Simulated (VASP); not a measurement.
# Pt (P6_3/mmc) in VASP: a series of runs

Pt is run at these levels: PBE; tasks: single point, relaxation of cell and atoms.

Program: VASP 6.6.1. These are calculated values, not measurements. Logs are shortened: lines on timing, memory, paths and dates and some standing lists are left out, and cuts for length are marked.

## (1) The cell of the first run

The structure is hexagonal, space group P6_3/mmc (No. 194). Conventional cell: a = 2.783 Å, b = 2.783 Å, c = 9.357 Å, α = 90.00°, β = 90.00°, γ = 120.00°. Pt (site symmetry -3m) has 12 Pt at 2.78 to 2.84 Å within 3.7 Å. Within 3.7 Å of Pt (site symmetry -6m2) lie 12 Pt at 2.78 to 2.84 Å.

This isn't the form of Pt at room conditions, which is fcc.

## (2) Single point, PBE, collinear spin

File INCAR:

```
SYSTEM = Pt
PREC     = Accurate       ! precision mode
ENCUT    = 520            ! plane-wave cutoff, eV
EDIFF    = 1E-7           ! SCF threshold, eV
ISMEAR   = -1             ! smearing method
SIGMA    = 0.05           ! smearing width, eV
LREAL    = .FALSE.        ! projectors in reciprocal space
LASPH    = .TRUE.         ! aspherical terms in the spheres
NELM     = 150            ! most SCF steps
ALGO     = Normal         ! electronic algorithm
ISIF     = 2              ! what is computed and relaxed
LWAVE    = .FALSE.        ! write WAVECAR
LCHARG   = .TRUE.         ! write CHGCAR
ISPIN    = 2              ! spin polarisation
MAGMOM   = 1 1 1 1        ! initial moments
LORBIT   = 11             ! projections on sites
LMAXMIX  = 4              ! l up to which the mixer works
GGA      = PE             ! functional
LELF     = .TRUE.         ! ELF
LVHAR    = .TRUE.       
NBANDS   = 32             ! bands
```

File KPOINTS:

```
regular mesh
0
G
  17 17 5
  0 0 0
```

File POSCAR:

```
Pt
1.0
    2.7832511117      0.0000000000      0.0000000000
   -1.3916255559      2.4103661679      0.0000000000
    0.0000000000      0.0000000000      9.3568750714
Pt
4
Direct
    0.0000000000      1.0000000000      1.0000000000
    0.0000000000      1.0000000000      0.5000000000
    0.3333333333      0.6666666667      0.2500000000
    0.6666666667      0.3333333333      0.7500000000
```

Potentials or basis: VASP PAW PBE potentials, release 64 (Pt).

Started as:

```bash
$ cat potpaw_PBE.64/Pt/POTCAR > POTCAR
$ mpirun -np 1 vasp_std > vasp.out
```

OUTCAR:

```text
SYSTEM = Pt
   PREC = Accurate
   ENCUT = 520
   EDIFF = 1E-7
   ISMEAR = -1
   LREAL = .FALSE.
   LASPH = .TRUE.
   NELM = 150
   ISIF = 2
   ISPIN = 2
   LORBIT = 11
   GGA = PE

 ion  position               nearest neighbor table
   1  0.000  0.000  0.000-   3 2.84   4 2.84   4 2.84   3 2.84   4 2.84   3 2.84
   2  0.000  0.000  0.500-   3 2.84   4 2.84   4 2.84   3 2.84   4 2.84   3 2.84
   3  0.333  0.667  0.250-   1 2.84   2 2.84   1 2.84   2 2.84   1 2.84   2 2.84
   4  0.667  0.333  0.750-   1 2.84   2 2.84   1 2.84   2 2.84   1 2.84   2 2.84

  LATTYP: Found a hexagonal cell.
 ALAT       =     2.7832511117
 C/A-ratio  =     3.3618508341

  Lattice vectors:

 A1 = (   2.7832511117,   0.0000000000,   0.0000000000)
 A2 = (  -1.3916255559,   2.4103661679,   0.0000000000)
 A3 = (   0.0000000000,   0.0000000000,   9.3568750714)

Analysis of symmetry for initial positions (statically):
=====================================================================
 Subroutine PRICEL returns:
 Original cell was already a primitive cell.

 Routine SETGRP: Setting up the symmetry group for a
 hexagonal supercell.

 Subroutine GETGRP returns: Found 24 space group operations
 (whereof 12 operations were pure point group operations)
 out of a pool of 24 trial point group operations.

The static configuration has the point symmetry D_3d.
 The point group associated with its full space group is D_6h.

Analysis of symmetry for dynamics (positions and initial velocities):
=====================================================================
 Subroutine PRICEL returns:
 Original cell was already a primitive cell.

 Routine SETGRP: Setting up the symmetry group for a
 hexagonal supercell.

 Subroutine GETGRP returns: Found 24 space group operations
 (whereof 12 operations were pure point group operations)
 out of a pool of 24 trial point group operations.

The dynamic configuration has the point symmetry D_3d.
 The point group associated with its full space group is D_6h.

Analysis of structural, dynamic, and magnetic symmetry:
=====================================================================
 Subroutine PRICEL returns:
 Original cell was already a primitive cell.

 Routine SETGRP: Setting up the symmetry group for a
 hexagonal supercell.

 Subroutine GETGRP returns: Found 24 space group operations
 (whereof 12 operations were pure point group operations)
 out of a pool of 24 trial point group operations.

The overall configuration has the point symmetry D_3d.
 The point group associated with its full space group is D_6h.

 Subroutine INISYM returns: Found 24 space group operations
 (whereof 12 operations are pure point group operations),
 and found     1 'primitive' translations

----------------------------------------------------------------------------------------

                                     Primitive cell

  volume of cell :      62.7720

  direct lattice vectors                    reciprocal lattice vectors
     2.783251112  0.000000000  0.000000000     0.359292051  0.207437362  0.000000000
    -1.391625556  2.410366168  0.000000000     0.000000000  0.414874725  0.000000000
     0.000000000  0.000000000  9.356875071     0.000000000  0.000000000  0.106873288

  length of vectors
     2.783251112  2.783251112  9.356875071     0.414874725  0.414874725  0.106873288

  position of ions in fractional coordinates (direct lattice)
     0.000000000  0.000000000  0.000000000
     0.000000000  0.000000000  0.500000000
     0.333333333  0.666666667  0.250000000
     0.666666667  0.333333333  0.750000000

  ion indices of the primitive-cell ions
   primitive index   ion index
                 1           1
                 2           2
                 3           3
                 4           4

----------------------------------------------------------------------------------------

 KPOINTS: regular mesh

Automatic generation of k-mesh.
 Grid dimensions read from file:
 generate k-points for:   17   17    5

 Generating k-lattice:

  Cartesian coordinates                     Fractional coordinates (reciprocal lattice)
     0.021134827  0.012202198  0.000000000     0.058823529 -0.000000000  0.000000000
     0.000000000  0.024404396  0.000000000     0.000000000  0.058823529  0.000000000
     0.000000000  0.000000000  0.021374658     0.000000000  0.000000000  0.200000000

  Length of vectors
     0.024404396  0.024404396  0.021374658

  Shift w.r.t. Gamma in fractional coordinates (k-lattice)
     0.000000000  0.000000000  0.000000000

 Subroutine IBZKPT returns following result:
 ===========================================

 Found     99 irreducible k-points:

 Following reciprocal coordinates:
            Coordinates               Weight
  0.000000  0.000000  0.000000      1.000000
  0.058824  0.000000  0.000000      6.000000
  0.117647  0.000000  0.000000      6.000000
  0.176471  0.000000  0.000000      6.000000
  0.235294  0.000000  0.000000      6.000000
  0.294118  0.000000  0.000000      6.000000
[... 16 lines left out ...]
  0.411765  0.117647  0.000000     12.000000
  0.176471  0.176471  0.000000      6.000000
 [... further k-points ...]
   k-points           NKPTS =     99   k-points in BZ     NKDIM =     99   number of bands    NBANDS=     32
   number of dos      NEDOS =    301   number of ions     NIONS =      4
   total plane-waves  NPLWV =  40320
   dimension x,y,z NGX =    24 NGY =   24 NGZ =   70
   dimension x,y,z NGXF=    48 NGYF=   48 NGZF=  140
   ions per type =               4
   NGX,Y,Z   is equivalent  to a cutoff of  14.34, 14.34, 12.44 a.u.
   NGXF,Y,Z  is equivalent  to a cutoff of  28.67, 28.67, 24.87 a.u.
 SYSTEM =  Pt
   PREC   = accura    normal or accurate (medium, high low for compatibility)
   ISTART =      0    job   : 0-new  1-cont  2-samecut
   ICHARG =      2    charge: 1-file 2-atom 10-const
   ISPIN  =      2    spin polarized calculation?
   LNONCOLLINEAR =      F non collinear calculations
   LSORBIT =      F    spin-orbit coupling
   LASPH  =      T    aspherical Exc in radial PAW
   ENCUT  =  520.0 eV  38.22 Ry    6.18 a.u.   5.18  5.18 17.40*2*pi/ulx,y,z
   NELM   =    150;   NELMIN=  2; NELMDL= -5     # of ELM steps
   EDIFF  = 0.1E-06   stopping-criterion for ELM
   LREAL  =      F    real-space projection
   EDIFFG = 0.1E-05   stopping-criterion for IOM
   NSW    =      0    number of steps for IOM
   IBRION =     -1    ionic relax: 0-MD 1-quasi-New 2-CG
   NFREE  =      0    steps in history (QN), initial steepest desc. (CG)
   ISIF   =      2    stress and relaxation
   ISYM   =      2    0-nonsym 1-usesym 2-fastsym
   POTIM  = 0.5000    time-step for ionic-motion
   TEBEG  =    0.0;   TEEND  =   0.0 temperature during run
   PSTRESS=    0.0 pullay stress
   NELECT =      40.0000    total number of electrons
   NUPDOWN=      -1.0000    fix difference up-down
   EMIN   =  10.00;   EMAX   =-10.00  energy-range for DOS
   EFERMI =   0.00;   METHOD = LEGACY
   ISMEAR =    -1;   SIGMA  =   0.05  broadening in eV -4-tet -1-fermi 0-gaus
   EFERMI_NEDOS =   21; number of points for ismear=-14 and -15
   IALGO  =     38    algorithm
   IMIX   =      4    mixing-type and parameters
     AMIX     =   0.40;   BMIX     =  1.00
     AMIX_MAG =   1.60;   BMIX_MAG =  1.00
  volume/ion in A,a.u.               =      15.69       105.90
  Fermi-wavevector in a.u.,A,eV,Ry     =   1.408768  2.662185 27.002485  1.984627
  Thomas-Fermi vector in A             =   2.530892
   LORBIT       =     11    0 simple, 1 ext, 2 COOP (PROOUT), +10 PAW based schemes
   GGA     = PE    functional components
   LHFCALC =     F    Hartree Fock is set to
   AEXX    =    0.0000 exact exchange contribution
   IVDW    =     0    specifies the selected vdW correction
   LEPSILON=     F    determine dielectric tensor
   LRPA    =     F    only Hartree local field effects (RPA)
 spin polarized calculation
  energy-cutoff  :      520.00
  volume of cell :       62.77
 maximum number of plane-waves:      1704
 NGX is ok and might be reduce to    24

 number of electron      40.0000004 magnetization       0.0002475

 number of electron      40.0000004 magnetization      -0.0001320

 Free energy of the ion-electron system (eV)
  ---------------------------------------------------
  ext. energy  EPLUGINS =         0.00000000
  ---------------------------------------------------
  free energy    TOTEN  =       -24.30891788 eV

  energy without entropy =      -24.24545587  energy(sigma->0) =      -24.27718688

 E-fermi :  10.5171     XC(G=0): -13.2510

 val. band max:       10.5144839030   @ k =   0.4706   0.0000   0.0000
 cond. band min:      10.5171011296   @ k =   0.2941   0.0000   0.2000
 fundamental gap:      0.0026172266
 Fermi energy:        10.5170998785

 spin component 1

 k-point     1 :       0.0000    0.0000    0.0000
  band No.  band energies     occupation
      1       0.7390      1.00000
      2       2.6057      1.00000
      3       2.6131      1.00000
      4       3.5059      1.00000
      5       6.5602      1.00000
      6       6.6078      1.00000
[... 24 lines left out ...]
     31      27.1990      0.00000
     32      27.6496      0.00000
[... 774 lines left out ...]
      2       4.5108      1.00000
      3       4.5215      1.00000
      4       5.3786      1.00000
      5       5.6024      1.00000
      6       5.6581      1.00000
[... 24 lines left out ...]
     31      25.1542      0.00000
     32      25.2462      0.00000

 [... further k-points ...]

 spin component 2

 k-point     1 :       0.0000    0.0000    0.0000
  band No.  band energies     occupation
      1       0.7390      1.00000
      2       2.6057      1.00000
      3       2.6131      1.00000
      4       3.5059      1.00000
      5       6.5602      1.00000
      6       6.6078      1.00000
[... 24 lines left out ...]
     31      27.1990      0.00000
     32      27.6496      0.00000
[... 774 lines left out ...]
      2       4.5108      1.00000
      3       4.5215      1.00000
      4       5.3786      1.00000
      5       5.6024      1.00000
      6       5.6581      1.00000
[... 24 lines left out ...]
     31      25.1542      0.00000
     32      25.2462      0.00000

 [... further k-points ...]
[... 5 lines left out ...]
  --------------------------------------------------------------------------------------
  -------------------------------------------------------------------------------------
  Total       -0.1561491     -0.1561491     -0.2802164      0.0000000      0.0000000      0.0000000
  in kB       -3.9855095     -3.9855095     -7.1521710      0.0000000      0.0000000      0.0000000
  external PRESSURE =      -5.0410634 kB  Pullay stress =       0.0000000 kB

 VOLUME and BASIS-vectors are now :
 -----------------------------------------------------------------------------
  energy-cutoff  :      520.00
  volume of cell :       62.77
      direct lattice vectors                 reciprocal lattice vectors
     2.783251112  0.000000000  0.000000000     0.359292051  0.207437362  0.000000000
    -1.391625556  2.410366168  0.000000000     0.000000000  0.414874725  0.000000000
     0.000000000  0.000000000  9.356875071     0.000000000  0.000000000  0.106873288

 POSITION                                       TOTAL-FORCE (eV/Angst)
 -----------------------------------------------------------------------------------
      0.00000      0.00000      0.00000        -0.000000      0.000000      0.000000
      0.00000      0.00000      4.67844        -0.000000      0.000000      0.000000
     -0.00000      1.60691      2.33922        -0.000000      0.000000     -0.000000
      1.39163      0.80346      7.01766         0.000000     -0.000000      0.000000
 -----------------------------------------------------------------------------------
    total drift:                               -0.000000      0.000000      0.000000

  FREE ENERGIE OF THE ION-ELECTRON SYSTEM (eV)
  ---------------------------------------------------
  free  energy   TOTEN  =       -24.3089178819 eV

  energy  without entropy=      -24.2454558729  energy(sigma->0) =      -24.27718688

 total charge

# of ion       s       p       d       tot
------------------------------------------
    1        0.616   0.562   8.022   9.201
    2        0.616   0.562   8.022   9.201
    3        0.619   0.565   8.016   9.200
    4        0.619   0.565   8.016   9.200
--------------------------------------------------
tot          2.470   2.255  32.076  36.801

 magnetization (x)

# of ion       s       p       d       tot
------------------------------------------
    1       -0.000  -0.000  -0.000  -0.000
    2       -0.000  -0.000  -0.000  -0.000
    3       -0.000  -0.000  -0.000  -0.000
    4       -0.000  -0.000  -0.000  -0.000
--------------------------------------------------
tot         -0.000  -0.000  -0.000  -0.000
```

Wall time 3.9 min (1 thread of AMD EPYC 9R45 (Zen 5), shared host); peak memory 0.37 GiB.

What came out:

- Free energy: -24.3089 eV
- Pressure: -0.5 GPa
- Band gap on the k mesh: zero (filled and empty bands overlap)
- Net moment: 0.00 μB per cell
- Valence electrons inside the program's atomic spheres: Pt 9.20

Caveat: spin-orbit coupling is left out, which moves the levels of the heavy elements.

## (3) Relaxation of cell and atoms, PBE, collinear spin

This run uses another cell than the first one, of 15.09 Å³/atom.

File INCAR:

```
SYSTEM = Pt
ALGO = Normal ; EDIFF = 1E-6
EDIFFG = -0.01 ; ENCUT = 600
GGA = PE ; IBRION = 2
ISIF = 3 ; ISMEAR = -1
ISPIN = 2 ; LASPH = .TRUE.
LCHARG = .FALSE. ; LMAXMIX = 4
LORBIT = 11 ; LREAL = .FALSE.
LWAVE = .FALSE. ; MAGMOM = 1 1 1 1
NELM = 150 ; NSW = 80
PREC = Accurate ; SIGMA = 0.05
```

File KPOINTS:

```
k-points
0
G
  13 13 4
  0 0 0
```

File POSCAR:

```
Pt
1.0
    2.7740467412      0.0000000000      0.0000000000
   -1.3870233706      2.4023949491      0.0000000000
    0.0000000000      0.0000000000      9.0600366567
Pt
4
Direct
    0.0000000000      0.0000000000      0.0000000000
    0.0000000000      0.0000000000      0.5000000000
    0.3333333333      0.6666666667      0.2500000000
    0.6666666667      0.3333333333      0.7500000000
```

Potentials or basis: VASP PAW PBE potentials, release 64 (Pt).

Started as:

```bash
$ cat potpaw_PBE.64/Pt/POTCAR > POTCAR
$ mpirun -np 1 vasp_std > vasp.out
```

Run time: 7.8 min. Hardware: 1 thread of AMD EPYC 9R45 (Zen 5), shared host; peak memory 0.32 GiB.

The run converged. Its results:

```yaml
Free_energy: -24.2902 eV
Relaxed_volume: 15.66 Å³/atom
Relaxed_cell: a = 2.783 Å, b = 2.783 Å, c = 9.345 Å, α = 90.00°, β = 90.00°, γ = 120.00°
Space_group_after_relaxing_to_0.1_Å: P6_3/mmc (No. 194)
Energy_gained_by_relaxing: 20.1 meV/atom
Ionic_steps: 8
Pressure_after_relaxing: 0.0 GPa
Band_gap_on_the_k_mesh: zero (filled and empty bands overlap)
Net_moment: 0.00 μB per cell
Valence_electrons_inside_the_program's_atomic_spheres: Pt 9.20, 9.21 (each value once)
```

The path:
| step | energy change (eV) | largest force (eV/Å) | pressure (GPa) | volume (Å³) |
| --- | --- | --- | --- | --- |
| 1 | 0.0000 | 0.0000 | 10.07 | 60.38 |
| 2 | 0.3304 | 0.0000 | -18.30 | 69.05 |
| 3 | -0.0716 | 0.0000 | -0.55 | 62.78 |
| 4 | -0.0717 | 0.0000 | -0.24 | 62.70 |
| 5 | -0.0779 | 0.0000 | -0.09 | 62.67 |
| 6 | -0.0804 | 0.0000 | 0.16 | 62.62 |
| 7 | -0.0802 | 0.0000 | -0.40 | 62.77 |
| 8 | -0.0804 | 0.0000 | 0.01 | 62.66 |

Final structure:
```
Pt
1.0
     2.78256    0.00000    0.00000
    -1.39128    2.40977    0.00000
     0.00000    0.00000    9.34454
Pt
4
Cartesian
  0.0000 0.0000 0.0000
  0.0000 0.0000 4.6723
  0.0000 1.6065 2.3361
  1.3913 0.8033 7.0084
```

Levels at points of the mesh, in eV from the Fermi level:
Spin up:
| k point | band 18 | band 19 | band 20 | band 21 | band 22 | band 23 |
| --- | --- | --- | --- | --- | --- | --- |
| (0.00, 0.00, 0.00) | -1.26 | -1.26 | -0.86 | -0.86 | -0.54 | -0.12 |
| (0.00, 0.00, 0.50) | -1.58 | -1.58 | -1.58 | -0.43 | -0.43 | -0.43 |
Spin down:
| k point | band 17 | band 18 | band 19 | band 20 | band 21 | band 22 | band 23 | band 24 |
| --- | --- | --- | --- | --- | --- | --- | --- | --- |
| (0.00, 0.00, 0.00) | -1.84 | -1.26 | -1.26 | -0.86 | -0.86 | -0.54 | -0.12 | -0.12 |
| (0.00, 0.00, 0.50) | -1.58 | -1.58 | -1.58 | -1.58 | -0.43 | -0.43 | -0.43 | -0.43 |

Caveat: spin-orbit coupling is left out, which moves the levels of the heavy elements.
